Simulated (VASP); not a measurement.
# SnTeS4 (P6/mmm) in VASP: single point with PBE

Aim: the single point of SnTeS4 with PBE.

All numbers are computed with VASP 6.6.1; they aren't measurements. Logs are shortened: lines on timing, memory, paths and dates and some standing lists are left out, and cuts for length are marked.

### 1 The cell of the first run

Symmetry: P6/mmm, No. 191, hexagonal system. Conventional cell: a = 4.476 Å, b = 4.476 Å, c = 7.239 Å, α = 90.00°, β = 90.00°, γ = 120.00°. Sn (site symmetry 6/mmm) has 12 S at 3.18 Å and 2 Te at 3.62 Å within 4.2 Å. Te (site symmetry 6/mmm) has 12 S at 3.13 Å and 2 Sn at 3.62 Å within 4.1 Å. S (site symmetry 3m) has 5 S at 2.58 to 3.72 Å and 3 Te at 3.13 Å and 3 Sn at 3.18 Å within 3.8 Å.

The cell was generated, and may not be a known phase.

### 2 Single point, PBE

Input file INCAR:

```
PREC = Accurate ; ENCUT = 500
EDIFF = 1E-6 ; ISMEAR = 0
SIGMA = 0.15 ; LREAL = F
LASPH = T ; NELM = 120
ALGO = Normal ; ISIF = 2
LWAVE = F ; LCHARG = T
GGA = PE ; LELF = T
LVHAR = T ; NBANDS = 31
GGA_COMPAT = F
```

Input file KPOINTS:

```
regular mesh
0
Gamma
  3 3 2
```

Input file POSCAR:

```
SnTeS4
1.0
    4.4757491964      0.0000000026      0.0000000000
   -2.2378746004      3.8761125037      0.0000000000
    0.0000000000      0.0000000000      7.2390806010
Sn Te S
1 1 4
Direct
    0.0000000000      0.0000000000      0.0000000000
    0.0000000000      0.0000000000      0.5000000000
    0.3333333333      0.6666666667      0.7430905366
    0.6666666667      0.3333333333      0.7430905366
    0.6666666667      0.3333333333      0.2569094634
    0.3333333333      0.6666666667      0.2569094634
```

Potentials or basis: VASP PAW PBE potentials, release 64 (Sn_d, Te, S).

The run is started by

```bash
cat potpaw_PBE.64/Sn_d/POTCAR potpaw_PBE.64/Te/POTCAR potpaw_PBE.64/S/POTCAR > POTCAR
mpirun -np 1 vasp_std > vasp.out
```

OUTCAR:

```text
PREC = Accurate
   ENCUT = 500
   EDIFF = 1E-6
   ISMEAR = 0
   LREAL = F
   LASPH = T
   NELM = 120
   ISIF = 2
   GGA = PE

 ion  position               nearest neighbor table
   1  0.000  0.000  0.000-   3 3.18   4 3.18   5 3.18   6 3.18   3 3.18   6 3.18   4 3.18   5 3.18
                             4 3.18   5 3.18   3 3.18   6 3.18   2 3.62   2 3.62
   2  0.000  0.000  0.500-   3 3.13   4 3.13   5 3.13   6 3.13   3 3.13   6 3.13   4 3.13   5 3.13
                             4 3.13   5 3.13   3 3.13   6 3.13   1 3.62   1 3.62
   3  0.333  0.667  0.743-   4 2.58   4 2.58   4 2.58   2 3.13   2 3.13   2 3.13   1 3.18   1 3.18
                             1 3.18
   4  0.667  0.333  0.743-   3 2.58   3 2.58   3 2.58   2 3.13   2 3.13   2 3.13   1 3.18   1 3.18
                             1 3.18
   5  0.667  0.333  0.257-   6 2.58   6 2.58   6 2.58   2 3.13   2 3.13   2 3.13   1 3.18   1 3.18
                             1 3.18
   6  0.333  0.667  0.257-   5 2.58   5 2.58   5 2.58   2 3.13   2 3.13   2 3.13   1 3.18   1 3.18
                             1 3.18

  LATTYP: Found a hexagonal cell.
 ALAT       =     4.4757491964
 C/A-ratio  =     1.6174008604

  Lattice vectors:

 A1 = (   4.4757491964,   0.0000000026,   0.0000000000)
 A2 = (  -2.2378746004,   3.8761125037,   0.0000000000)
 A3 = (   0.0000000000,   0.0000000000,   7.2390806010)

Analysis of symmetry for initial positions (statically):
=====================================================================
 Subroutine PRICEL returns:
 Original cell was already a primitive cell.

 Routine SETGRP: Setting up the symmetry group for a
 hexagonal supercell.

 Subroutine GETGRP returns: Found 24 space group operations
 (whereof 24 operations were pure point group operations)
 out of a pool of 24 trial point group operations.

The static configuration has the point symmetry D_6h.

Analysis of symmetry for dynamics (positions and initial velocities):
=====================================================================
 Subroutine PRICEL returns:
 Original cell was already a primitive cell.

 Routine SETGRP: Setting up the symmetry group for a
 hexagonal supercell.

 Subroutine GETGRP returns: Found 24 space group operations
 (whereof 24 operations were pure point group operations)
 out of a pool of 24 trial point group operations.

The dynamic configuration has the point symmetry D_6h.

 Subroutine INISYM returns: Found 24 space group operations
 (whereof 24 operations are pure point group operations),
 and found     1 'primitive' translations

----------------------------------------------------------------------------------------

                                     Primitive cell

  volume of cell :     125.5872

  direct lattice vectors                    reciprocal lattice vectors
     4.475749196  0.000000003  0.000000000     0.223426281  0.128995224  0.000000000
    -2.237874600  3.876112504  0.000000000    -0.000000000  0.257990448  0.000000000
     0.000000000  0.000000000  7.239080601     0.000000000  0.000000000  0.138139089

  length of vectors
     4.475749196  4.475749196  7.239080601     0.257990448  0.257990448  0.138139089

  position of ions in fractional coordinates (direct lattice)
     0.000000000  0.000000000  0.000000000
     0.000000000  0.000000000  0.500000000
     0.333333333  0.666666667  0.743090537
     0.666666667  0.333333333  0.743090537
     0.666666667  0.333333333  0.256909463
     0.333333333  0.666666667  0.256909463

  ion indices of the primitive-cell ions
   primitive index   ion index
                 1           1
                 2           2
                 3           3
                 4           4
                 5           5
                 6           6

----------------------------------------------------------------------------------------

 KPOINTS: regular mesh

Automatic generation of k-mesh.
 Grid dimensions read from file:
 generate k-points for:    3    3    2

 Generating k-lattice:

  Cartesian coordinates                     Fractional coordinates (reciprocal lattice)
     0.074475427  0.042998408  0.000000000     0.333333333  0.000000000  0.000000000
    -0.000000000  0.085996816  0.000000000     0.000000000  0.333333333  0.000000000
     0.000000000  0.000000000  0.069069545     0.000000000  0.000000000  0.500000000

  Length of vectors
     0.085996816  0.085996816  0.069069545

  Shift w.r.t. Gamma in fractional coordinates (k-lattice)
     0.000000000  0.000000000  0.000000000

 Subroutine IBZKPT returns following result:
 ===========================================

 Found      6 irreducible k-points:

 Following reciprocal coordinates:
            Coordinates               Weight
  0.000000  0.000000  0.000000      1.000000
  0.333333 -0.000000  0.000000      6.000000
  0.333333  0.333333  0.000000      2.000000
  0.000000  0.000000  0.500000      1.000000
  0.333333 -0.000000  0.500000      6.000000
  0.333333  0.333333  0.500000      2.000000
   k-points           NKPTS =      6   k-points in BZ     NKDIM =      6   number of bands    NBANDS=     31
   number of dos      NEDOS =    301   number of ions     NIONS =      6
   total plane-waves  NPLWV =  69984
   dimension x,y,z NGX =    36 NGY =   36 NGZ =   54
   dimension x,y,z NGXF=    72 NGYF=   72 NGZF=  108
   ions per type =               1   1   4
   NGX,Y,Z   is equivalent  to a cutoff of  13.37, 13.37, 12.40 a.u.
   NGXF,Y,Z  is equivalent  to a cutoff of  26.74, 26.74, 24.80 a.u.
 SYSTEM =  unknown system
   PREC   = accura    normal or accurate (medium, high low for compatibility)
   ISTART =      0    job   : 0-new  1-cont  2-samecut
   ICHARG =      2    charge: 1-file 2-atom 10-const
   ISPIN  =      1    spin polarized calculation?
   LNONCOLLINEAR =      F non collinear calculations
   LSORBIT =      F    spin-orbit coupling
   LASPH  =      T    aspherical Exc in radial PAW
   ENCUT  =  500.0 eV  36.75 Ry    6.06 a.u.   8.16  8.16 13.20*2*pi/ulx,y,z
   NELM   =    120;   NELMIN=  2; NELMDL= -5     # of ELM steps
   EDIFF  = 0.1E-05   stopping-criterion for ELM
   LREAL  =      F    real-space projection
   EDIFFG = 0.1E-04   stopping-criterion for IOM
   NSW    =      0    number of steps for IOM
   IBRION =     -1    ionic relax: 0-MD 1-quasi-New 2-CG
   NFREE  =      0    steps in history (QN), initial steepest desc. (CG)
   ISIF   =      2    stress and relaxation
   ISYM   =      2    0-nonsym 1-usesym 2-fastsym
   POTIM  = 0.5000    time-step for ionic-motion
   TEBEG  =    0.0;   TEEND  =   0.0 temperature during run
   PSTRESS=    0.0 pullay stress
   NELECT =      44.0000    total number of electrons
   NUPDOWN=      -1.0000    fix difference up-down
   EMIN   =  10.00;   EMAX   =-10.00  energy-range for DOS
   EFERMI =   0.00;   METHOD = LEGACY
   ISMEAR =     0;   SIGMA  =   0.15  broadening in eV -4-tet -1-fermi 0-gaus
   EFERMI_NEDOS =   21; number of points for ismear=-14 and -15
   IALGO  =     38    algorithm
   IMIX   =      4    mixing-type and parameters
     AMIX     =   0.40;   BMIX     =  1.00
     AMIX_MAG =   1.60;   BMIX_MAG =  1.00
  volume/ion in A,a.u.               =      20.93       141.25
  Fermi-wavevector in a.u.,A,eV,Ry     =   1.154101  2.180935 18.122273  1.331950
  Thomas-Fermi vector in A             =   2.290740
   LORBIT       =      0    0 simple, 1 ext, 2 COOP (PROOUT), +10 PAW based schemes
   GGA     = PE    functional components
   LHFCALC =     F    Hartree Fock is set to
   AEXX    =    0.0000 exact exchange contribution
   IVDW    =     0    specifies the selected vdW correction
   LEPSILON=     F    determine dielectric tensor
   LRPA    =     F    only Hartree local field effects (RPA)
 non-spin polarized calculation
 Gauss-broadening in eV      SIGMA  =   0.15
  energy-cutoff  :      500.00
  volume of cell :      125.59
 maximum number of plane-waves:      3194
 NGX is ok and might be reduce to    36

 number of electron      44.0000009 magnetization

 Free energy of the ion-electron system (eV)
  ---------------------------------------------------
  ext. energy  EPLUGINS =         0.00000000
  ---------------------------------------------------
  free energy    TOTEN  =       -20.32633447 eV

  energy without entropy =      -20.29002122  energy(sigma->0) =      -20.30817784

 E-fermi :   7.1213     XC(G=0): -10.3768

 val. band max:        7.0920210454   @ k =   0.3333  -0.0000   0.0000
 cond. band min:       7.3033636926   @ k =   0.3333  -0.0000   0.0000
 fundamental gap:      0.2113426472
 Fermi energy:         7.1212602524

 k-point     1 :       0.0000    0.0000    0.0000
  band No.  band energies     occupation
      1     -14.9131      2.00000
      2     -14.9131      2.00000
      3     -14.8714      2.00000
      4     -14.8714      2.00000
      5     -14.8597      2.00000
      6      -8.3643      2.00000
[... 23 lines left out ...]
     30      11.6217      0.00000
     31      12.1175      0.00000

 k-point     2 :       0.3333   -0.0000    0.0000
  band No.  band energies     occupation
      1     -14.9145      2.00000
      2     -14.9072      2.00000
      3     -14.8772      2.00000
      4     -14.8724      2.00000
      5     -14.8567      2.00000
      6      -7.5017      2.00000
[... 23 lines left out ...]
     30      12.7901      0.00000
     31      14.4014      0.00000

 k-point     3 :       0.3333    0.3333    0.0000
  band No.  band energies     occupation
      1     -14.9097      2.00000
      2     -14.9097      2.00000
      3     -14.8765      2.00000
      4     -14.8765      2.00000
      5     -14.8553      2.00000
      6      -6.1682      2.00000
[... 23 lines left out ...]
     30      13.1002      0.00000
     31      14.3844      0.00000

 k-point     4 :       0.0000    0.0000    0.5000
  band No.  band energies     occupation
      1     -14.9131      2.00000
      2     -14.9131      2.00000
      3     -14.8714      2.00000
      4     -14.8714      2.00000
      5     -14.8596      2.00000
      6      -8.1509      2.00000
[... 23 lines left out ...]
     30      13.2373      0.00000
     31      13.2373      0.00000

 k-point     5 :       0.3333   -0.0000    0.5000
  band No.  band energies     occupation
      1     -14.9145      2.00000
      2     -14.9072      2.00000
      3     -14.8773      2.00000
      4     -14.8725      2.00000
      5     -14.8566      2.00000
      6      -7.2940      2.00000
[... 23 lines left out ...]
     30      14.4874      0.00000
     31      14.6529      0.00000

 k-point     6 :       0.3333    0.3333    0.5000
  band No.  band energies     occupation
      1     -14.9097      2.00000
      2     -14.9097      2.00000
      3     -14.8765      2.00000
      4     -14.8765      2.00000
      5     -14.8552      2.00000
      6      -5.9839      2.00000
[... 23 lines left out ...]
     30      15.5065      0.00000
     31      15.7861      0.00000

------------------------ aborting loop because EDIFF is reached ----------------------------------------

  FORCE on cell =-STRESS in cart. coord.  units (eV):
  Direction    XX          YY          ZZ          XY          YZ          ZX
  --------------------------------------------------------------------------------------
  -------------------------------------------------------------------------------------
  Total        0.3646382      0.3646382     -0.0409519      0.0000000      0.0000000     -0.0000000
  in kB        4.6518658      4.6518658     -0.5224426      0.0000000      0.0000000     -0.0000000
  external PRESSURE =       2.9270963 kB  Pullay stress =       0.0000000 kB

 VOLUME and BASIS-vectors are now :
 -----------------------------------------------------------------------------
  energy-cutoff  :      500.00
  volume of cell :      125.59
      direct lattice vectors                 reciprocal lattice vectors
     4.475749196  0.000000003  0.000000000     0.223426281  0.128995224  0.000000000
    -2.237874600  3.876112504  0.000000000    -0.000000000  0.257990448  0.000000000
     0.000000000  0.000000000  7.239080601     0.000000000  0.000000000  0.138139089

 POSITION                                       TOTAL-FORCE (eV/Angst)
 -----------------------------------------------------------------------------------
      0.00000      0.00000      0.00000        -0.000000     -0.000000      0.000000
      0.00000      0.00000      3.61954        -0.000000     -0.000000      0.000000
     -0.00000      2.58408      5.37929         0.000000      0.000000      0.048157
      2.23787      1.29204      5.37929         0.000000      0.000000      0.048157
      2.23787      1.29204      1.85979        -0.000000     -0.000000     -0.048157
     -0.00000      2.58408      1.85979         0.000000      0.000000     -0.048157
 -----------------------------------------------------------------------------------
    total drift:                                0.000000     -0.000000      0.000000

  FREE ENERGIE OF THE ION-ELECTRON SYSTEM (eV)
  ---------------------------------------------------
  free  energy   TOTEN  =       -20.3263344667 eV

  energy  without entropy=      -20.2900212202  energy(sigma->0) =      -20.30817784
```

Wall time 81 s (1 thread of Intel Xeon 8481C, shared host); peak memory 0.25 GiB.

What came out:

- Free energy: -20.3263 eV
- Pressure: 0.3 GPa
- Largest force: 0.048 eV/Å
- Band gap on the k mesh: zero (bands 22 and 23 overlap by 1.00 eV)

Forces in eV/Å, atoms in the order of the input:
```
Sn   0.000  0.000  0.000
Te   0.000  0.000  0.000
S    0.000  0.000  0.048
S    0.000  0.000  0.048
S    0.000  0.000 -0.048
S    0.000  0.000 -0.048
```

Stress tensor (GPa, compression positive):
```
 0.47  0.00  0.00
 0.00  0.47  0.00
 0.00  0.00 -0.05
```

Caveat: the k points lie up to 0.54 Å⁻¹ apart, too coarse for converged energies and pressures of a metal; spin-orbit coupling is left out, which moves the levels of the heavy elements.

The gap in the log of VASP goes by the Fermi energy; the results here count the filled bands.